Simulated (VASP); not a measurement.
# CoSi2 (Fm-3m) in VASP: notebook

The runs below take CoSi2 through relaxation of cell and atoms, single point, with PBEsol.

Program: VASP 6.6.1. These are calculated values, not measurements. Logs are shortened: lines on timing, memory, paths and dates and some standing lists are left out, and cuts for length are marked.

## Step 1: The cell of the first run

It takes space group Fm-3m (No. 225, cubic). Conventional cell: a = 5.356 Å, b = 5.356 Å, c = 5.356 Å, α = 90.00°, β = 90.00°, γ = 90.00°. Co (site symmetry m-3m) has 8 Si at 2.32 Å within 3.1 Å. Si (site symmetry -43m) has 4 Co at 2.32 Å and 6 Si at 2.68 Å within 3.1 Å.

## Step 2: Relaxation of cell and atoms, PBEsol

Contents of INCAR:

```
SYSTEM = CoSi2
ALGO = Normal
EDIFF = 1E-7
EDIFFG = -0.005
ENCUT = 600
GGA = PS
GGA_COMPAT = .False.
IBRION = 2
ISIF = 3
ISMEAR = 0
LASPH = .True.
LCHARG = .False.
LREAL = .False.
LWAVE = .False.
NELM = 120
NELMIN = 4
NSW = 100
PREC = Accurate
SIGMA = 0.1
```

Contents of KPOINTS:

```
k-points
0
Gamma
  14 14 14
  0 0 0
```

Contents of POSCAR:

```
CoSi2
1.0
    0.0000000000      2.6780000000      2.6780000000
    2.6780000000      0.0000000000      2.6780000000
    2.6780000000      2.6780000000      0.0000000000
Co Si
1 2
Direct
    0.0000000000      0.0000000000      0.0000000000
    0.2500000000      0.2500000000      0.2500000000
    0.7500000000      0.7500000000      0.7500000000
```

Potentials or basis: VASP PAW PBE potentials, release 64 (Co, Si).

Command:

```bash
> cat potpaw_PBE.64/Co/POTCAR potpaw_PBE.64/Si/POTCAR > POTCAR
> mpirun -np 1 vasp_std > vasp.out
```

OUTCAR:

```text
SYSTEM = CoSi2
   EDIFF = 1E-7
   EDIFFG = -0.005
   ENCUT = 600
   GGA = PS
   IBRION = 2
   ISIF = 3
   ISMEAR = 0
   LASPH = .True.
   LREAL = .False.
   NELM = 120
   NELMIN = 4
   NSW = 100
   PREC = Accurate

 ion  position               nearest neighbor table
   1  0.000  0.000  0.000-   3 2.32   2 2.32   3 2.32   2 2.32   3 2.32   3 2.32   2 2.32   2 2.32

   2  0.250  0.250  0.250-   1 2.32   1 2.32   1 2.32   1 2.32   3 2.68   3 2.68   3 2.68   3 2.68
                             3 2.68   3 2.68
   3  0.750  0.750  0.750-   1 2.32   1 2.32   1 2.32   1 2.32   2 2.68   2 2.68   2 2.68   2 2.68
                             2 2.68   2 2.68

  LATTYP: Found a face centered cubic cell.
 ALAT       =     5.3560000000

  Lattice vectors:

 A1 = (   0.0000000000,   2.6780000000,   2.6780000000)
 A2 = (   2.6780000000,   0.0000000000,   2.6780000000)
 A3 = (   2.6780000000,   2.6780000000,   0.0000000000)

Analysis of symmetry for initial positions (statically):
=====================================================================
 Subroutine PRICEL returns:
 Original cell was already a primitive cell.

 Routine SETGRP: Setting up the symmetry group for a
 face centered cubic supercell.

 Subroutine GETGRP returns: Found 48 space group operations
 (whereof 48 operations were pure point group operations)
 out of a pool of 48 trial point group operations.

The static configuration has the point symmetry O_h .

Analysis of symmetry for dynamics (positions and initial velocities):
=====================================================================
 Subroutine PRICEL returns:
 Original cell was already a primitive cell.

 Routine SETGRP: Setting up the symmetry group for a
 face centered cubic supercell.

 Subroutine GETGRP returns: Found 48 space group operations
 (whereof 48 operations were pure point group operations)
 out of a pool of 48 trial point group operations.

The dynamic configuration has the point symmetry O_h .

 Subroutine INISYM returns: Found 48 space group operations
 (whereof 48 operations are pure point group operations),
 and found     1 'primitive' translations

----------------------------------------------------------------------------------------

                                     Primitive cell

  volume of cell :      38.4115

  direct lattice vectors                    reciprocal lattice vectors
     0.000000000  2.678000000  2.678000000    -0.186706497  0.186706497  0.186706497
     2.678000000  0.000000000  2.678000000     0.186706497 -0.186706497  0.186706497
     2.678000000  2.678000000  0.000000000     0.186706497  0.186706497 -0.186706497

  length of vectors
     3.787263920  3.787263920  3.787263920     0.323385140  0.323385140  0.323385140

  position of ions in fractional coordinates (direct lattice)
     0.000000000  0.000000000  0.000000000
     0.250000000  0.250000000  0.250000000
     0.750000000  0.750000000  0.750000000

  ion indices of the primitive-cell ions
   primitive index   ion index
                 1           1
                 2           2
                 3           3

----------------------------------------------------------------------------------------

 KPOINTS: k-points

Automatic generation of k-mesh.
 Grid dimensions read from file:
 generate k-points for:   14   14   14

 Generating k-lattice:

  Cartesian coordinates                     Fractional coordinates (reciprocal lattice)
    -0.013336178  0.013336178  0.013336178     0.071428571  0.000000000  0.000000000
     0.013336178 -0.013336178  0.013336178     0.000000000  0.071428571  0.000000000
     0.013336178  0.013336178 -0.013336178     0.000000000  0.000000000  0.071428571

  Length of vectors
     0.023098939  0.023098939  0.023098939

  Shift w.r.t. Gamma in fractional coordinates (k-lattice)
     0.000000000  0.000000000  0.000000000

 Subroutine IBZKPT returns following result:
 ===========================================

 Found    104 irreducible k-points:

 Following reciprocal coordinates:
            Coordinates               Weight
  0.000000  0.000000  0.000000      1.000000
  0.071429  0.000000  0.000000      8.000000
  0.142857  0.000000  0.000000      8.000000
  0.214286  0.000000  0.000000      8.000000
  0.285714  0.000000  0.000000      8.000000
  0.357143  0.000000  0.000000      8.000000
[... 16 lines left out ...]
  0.214286  0.142857  0.000000     24.000000
  0.285714  0.142857  0.000000     24.000000
 [... further k-points ...]
   k-points           NKPTS =    104   k-points in BZ     NKDIM =    104   number of bands    NBANDS=     12
   number of dos      NEDOS =    301   number of ions     NIONS =      3
   total plane-waves  NPLWV =  27000
   dimension x,y,z NGX =    30 NGY =   30 NGZ =   30
   dimension x,y,z NGXF=    60 NGYF=   60 NGZF=   60
   ions per type =               1   2
   NGX,Y,Z   is equivalent  to a cutoff of  13.17, 13.17, 13.17 a.u.
   NGXF,Y,Z  is equivalent  to a cutoff of  26.34, 26.34, 26.34 a.u.
 SYSTEM =  CoSi2
   PREC   = accura    normal or accurate (medium, high low for compatibility)
   ISTART =      0    job   : 0-new  1-cont  2-samecut
   ICHARG =      2    charge: 1-file 2-atom 10-const
   ISPIN  =      1    spin polarized calculation?
   LNONCOLLINEAR =      F non collinear calculations
   LSORBIT =      F    spin-orbit coupling
   LASPH  =      T    aspherical Exc in radial PAW
   ENCUT  =  600.0 eV  44.10 Ry    6.64 a.u.   7.56  7.56  7.56*2*pi/ulx,y,z
   NELM   =    120;   NELMIN=  4; NELMDL= -5     # of ELM steps
   EDIFF  = 0.1E-06   stopping-criterion for ELM
   LREAL  =      F    real-space projection
   EDIFFG = -.5E-02   stopping-criterion for IOM
   NSW    =    100    number of steps for IOM
   IBRION =      2    ionic relax: 0-MD 1-quasi-New 2-CG
   NFREE  =      1    steps in history (QN), initial steepest desc. (CG)
   ISIF   =      3    stress and relaxation
   ISYM   =      2    0-nonsym 1-usesym 2-fastsym
   POTIM  = 0.5000    time-step for ionic-motion
   TEBEG  =    0.0;   TEEND  =   0.0 temperature during run
   PSTRESS=    0.0 pullay stress
   NELECT =      17.0000    total number of electrons
   NUPDOWN=      -1.0000    fix difference up-down
   EMIN   =  10.00;   EMAX   =-10.00  energy-range for DOS
   EFERMI =   0.00;   METHOD = LEGACY
   ISMEAR =     0;   SIGMA  =   0.10  broadening in eV -4-tet -1-fermi 0-gaus
   EFERMI_NEDOS =   21; number of points for ismear=-14 and -15
   IALGO  =     38    algorithm
   IMIX   =      4    mixing-type and parameters
     AMIX     =   0.40;   BMIX     =  1.00
     AMIX_MAG =   1.60;   BMIX_MAG =  1.00
  volume/ion in A,a.u.               =      12.80        86.40
  Fermi-wavevector in a.u.,A,eV,Ry     =   1.247586  2.357596 21.177078  1.556471
  Thomas-Fermi vector in A             =   2.381712
   LORBIT       =      0    0 simple, 1 ext, 2 COOP (PROOUT), +10 PAW based schemes
   GGA     = PS    functional components
   LHFCALC =     F    Hartree Fock is set to
   AEXX    =    0.0000 exact exchange contribution
   IVDW    =     0    specifies the selected vdW correction
   LEPSILON=     F    determine dielectric tensor
   LRPA    =     F    only Hartree local field effects (RPA)
 conjugate gradient relaxation of ions
 non-spin polarized calculation
 Gauss-broadening in eV      SIGMA  =   0.10
  energy-cutoff  :      600.00
  volume of cell :       38.41
 maximum number of plane-waves:      1307
   NGX = 15   NGY = 15   NGZ = 15

--------------------------------------- Ionic step        1  -------------------------------------------

 number of electron      17.0000005 magnetization

 Free energy of the ion-electron system (eV)
  ---------------------------------------------------
  ext. energy  EPLUGINS =         0.00000000
  ---------------------------------------------------
  free energy    TOTEN  =       -20.97159876 eV

  energy without entropy =      -20.96638338  energy(sigma->0) =      -20.96899107

------------------------ aborting loop because EDIFF is reached ----------------------------------------

  FORCE on cell =-STRESS in cart. coord.  units (eV):
  Direction    XX          YY          ZZ          XY          YZ          ZX
  --------------------------------------------------------------------------------------
  -------------------------------------------------------------------------------------
  Total       -1.0769536     -1.0769536     -1.0769536     -0.0000000     -0.0000000     -0.0000000
  in kB      -44.9206318    -44.9206318    -44.9206318     -0.0000000     -0.0000000     -0.0000000
  external PRESSURE =     -44.9206318 kB  Pullay stress =       0.0000000 kB

 VOLUME and BASIS-vectors are now :
 -----------------------------------------------------------------------------
  energy-cutoff  :      600.00
  volume of cell :       38.41
      direct lattice vectors                 reciprocal lattice vectors
     0.000000000  2.678000000  2.678000000    -0.186706497  0.186706497  0.186706497
     2.678000000  0.000000000  2.678000000     0.186706497 -0.186706497  0.186706497
     2.678000000  2.678000000  0.000000000     0.186706497  0.186706497 -0.186706497
[... 38 lines left out ...]
 POSITION                                       TOTAL-FORCE (eV/Angst)
 -----------------------------------------------------------------------------------
      2.63162     -0.00000      2.63162        -0.000000     -0.000000     -0.000000
      1.31581      1.31581      1.31581         0.000000      0.000000      0.000000
      3.94743      3.94743      3.94743        -0.000000     -0.000000     -0.000000
 -----------------------------------------------------------------------------------
    total drift:                                0.000000     -0.000000     -0.000000

  FREE ENERGIE OF THE ION-ELECTRON SYSTEM (eV)
  ---------------------------------------------------
  free  energy   TOTEN  =       -20.9659230014 eV

  energy  without entropy=      -20.9608748259  energy(sigma->0) =      -20.96339891

--------------------------------------- Ionic step        3  -------------------------------------------

 number of electron      17.0000001 magnetization

 Free energy of the ion-electron system (eV)
  ---------------------------------------------------
  ext. energy  EPLUGINS =         0.00000000
  ---------------------------------------------------
  free energy    TOTEN  =       -20.98459195 eV

  energy without entropy =      -20.97945907  energy(sigma->0) =      -20.98202551

 E-fermi :  10.3378     XC(G=0): -11.9651

 val. band max:       10.2509159220   @ k =   0.4286   0.0714   0.0000
 cond. band min:      10.3392871362   @ k =   0.4286   0.2143   0.0714
 fundamental gap:      0.0883712142
 Fermi energy:        10.3378441705

 k-point     1 :       0.0000    0.0000    0.0000
  band No.  band energies     occupation
      1      -2.9838      2.00000
      2       6.1319      2.00000
      3       6.1319      2.00000
      4       6.1319      2.00000
      5       8.3365      2.00000
      6       8.3365      2.00000
      7      11.3497      0.00000
      8      13.7549      0.00000
      9      13.7549      0.00000
     10      13.7549      0.00000
     11      13.8453      0.00000
     12      13.8453      0.00000

 k-point     2 :       0.0714    0.0000    0.0000
  band No.  band energies     occupation
      1      -2.9048      2.00000
      2       5.9454      2.00000
      3       6.1602      2.00000
      4       6.1602      2.00000
      5       8.3118      2.00000
      6       8.3118      2.00000
      7      11.3921      0.00000
      8      12.5414      0.00000
      9      13.1448      0.00000
     10      13.1448      0.00000
     11      14.4910      0.00000
     12      14.4910      0.00000
[... 316 lines left out ...]
 k-point    24 :       0.2857    0.1429    0.0000
  band No.  band energies     occupation
      1      -1.8410      2.00000
      2       4.4016      2.00000
      3       6.2767      2.00000
      4       6.3477      2.00000
      5       7.4953      2.00000
      6       8.5215      2.00000
      7       9.3908      2.00000
      8      10.4249      0.21837
      9      11.0950      0.00000
     10      12.3703      0.00000
     11      14.4837      0.00000
     12      15.3306      0.00000

 [... further k-points ...]

------------------------ aborting loop because EDIFF is reached ----------------------------------------

  FORCE on cell =-STRESS in cart. coord.  units (eV):
  Direction    XX          YY          ZZ          XY          YZ          ZX
  --------------------------------------------------------------------------------------
  -------------------------------------------------------------------------------------
  Total       -0.0122462     -0.0122462     -0.0122462      0.0000000     -0.0000000      0.0000000
  in kB       -0.5231469     -0.5231469     -0.5231469      0.0000000     -0.0000000      0.0000000
  external PRESSURE =      -0.5231469 kB  Pullay stress =       0.0000000 kB

 VOLUME and BASIS-vectors are now :
 -----------------------------------------------------------------------------
  energy-cutoff  :      600.00
  volume of cell :       37.51
      direct lattice vectors                 reciprocal lattice vectors
    -0.000000000  2.656765646  2.656765646    -0.188198760  0.188198760  0.188198760
     2.656765646 -0.000000000  2.656765646     0.188198760 -0.188198760  0.188198760
     2.656765646  2.656765646 -0.000000000     0.188198760  0.188198760 -0.188198760

 POSITION                                       TOTAL-FORCE (eV/Angst)
 -----------------------------------------------------------------------------------
      0.00000      0.00000      0.00000        -0.000000     -0.000000     -0.000000
      1.32838      1.32838      1.32838        -0.000000     -0.000000      0.000000
      3.98515      3.98515      3.98515         0.000000      0.000000     -0.000000
 -----------------------------------------------------------------------------------
    total drift:                                0.000000     -0.000000     -0.000000

  FREE ENERGIE OF THE ION-ELECTRON SYSTEM (eV)
  ---------------------------------------------------
  free  energy   TOTEN  =       -20.9845919477 eV

  energy  without entropy=      -20.9794590673  energy(sigma->0) =      -20.98202551

 reached required accuracy - stopping structural energy minimisation
```

It took 4.1 min on 1 thread of Intel Xeon 8259CL, shared host; peak memory 0.22 GiB.

What came out:

```
Free energy                           : -20.9846 eV
Relaxed volume                        : 12.50 Å³/atom
Relaxed cell                          : a = 3.757 Å, b = 3.757 Å, c = 3.757 Å, α = 60.00°, β = 60.00°, γ = 60.00°
Space group after relaxing (to 0.1 Å) : Fm-3m (No. 225)
Energy gained by relaxing             : 4.3 meV/atom
Ionic steps                           : 3
Pressure after relaxing               : -0.1 GPa
Band gap on the k mesh                : zero (an odd number of electrons rules out a gap without spin polarisation)
```

Step by step:
| step | energy change (eV) | largest force (eV/Å) | pressure (GPa) | volume (Å³) |
| --- | --- | --- | --- | --- |
| 1 | 0.0000 | 0.0000 | -4.49 | 38.41 |
| 2 | 0.0057 | 0.0000 | 5.84 | 36.45 |
| 3 | -0.0130 | 0.0000 | -0.05 | 37.51 |

Final structure:
```xyz
3
Lattice="0.0000 2.6568 2.6568 2.6568 0.0000 2.6568 2.6568 2.6568 0.0000" Properties=species:S:1:pos:R:3 pbc="T T T"
Co    0.0000    0.0000    0.0000
Si    1.3284    1.3284    1.3284
Si    3.9851    3.9851    3.9851
```

Caveat: the PAW data sets were made with another functional, which shifts forces and pressure a little; an odd number of electrons without spin polarisation forces a metal; a magnetic or distorted state may lie lower. Spin polarisation is off, so any magnetic state and its effect on volume and gap are missing.

## Step 3: Single point, PBEsol

This run uses another cell than the first one, of 12.49 Å³/atom.

Contents of INCAR:

```
PREC = Accurate
ENCUT = 600
EDIFF = 1E-6
ISMEAR = 0
SIGMA = 0.1
LREAL = False
LASPH = True
NELM = 120
ALGO = Normal
ISIF = 2
LWAVE = False
LCHARG = False
GGA = PS
NBANDS = 16
ISYM = 0
GGA_COMPAT = False
```

Contents of KPOINTS:

```
Automatic mesh
0
Gamma
  9 9 11
```

Contents of POSCAR:

```
CoSi2
1.0
    3.7564884180      0.0000000000      0.0000000000
   -1.8782442090      3.2532143990      0.0000000000
    1.8782442090      1.0844047997      3.0671599496
Co Si
1 2
Direct
    0.0000000000      0.0000000000      0.0000000000
    0.5000000000      0.7500000000      0.7500000000
    0.5000000000      0.2500000000      0.2500000000
```

Potentials or basis: VASP PAW PBE potentials, release 64 (Co, Si).

Command:

```bash
> cat potpaw_PBE.64/Co/POTCAR potpaw_PBE.64/Si/POTCAR > POTCAR
> mpirun -np 1 vasp_std > vasp.out
```

Wall time 8.7 min (1 thread of Intel Xeon 8259CL, shared host); peak memory 0.43 GiB.

It converged, with:

```
Free energy            : -20.9842 eV
Pressure               : 0.0 GPa
Band gap on the k mesh : zero (an odd number of electrons rules out a gap without spin polarisation)
```

Levels at points of the mesh, in eV from the Fermi level:
```csv
k point,band 5,band 6,band 7,band 8,band 9,band 10,band 11,band 12,band 13,band 14
"(0.00, 0.00, 0.00)",-1.98,-1.98,1.04,3.44,3.44,3.44,3.53,3.54,3.54,5.77
```

Caveat: the PAW data sets were made with another functional, which shifts forces and pressure a little; an odd number of electrons without spin polarisation forces a metal; a magnetic or distorted state may lie lower.

The gap in the log of VASP goes by the Fermi energy; the results here count the filled bands.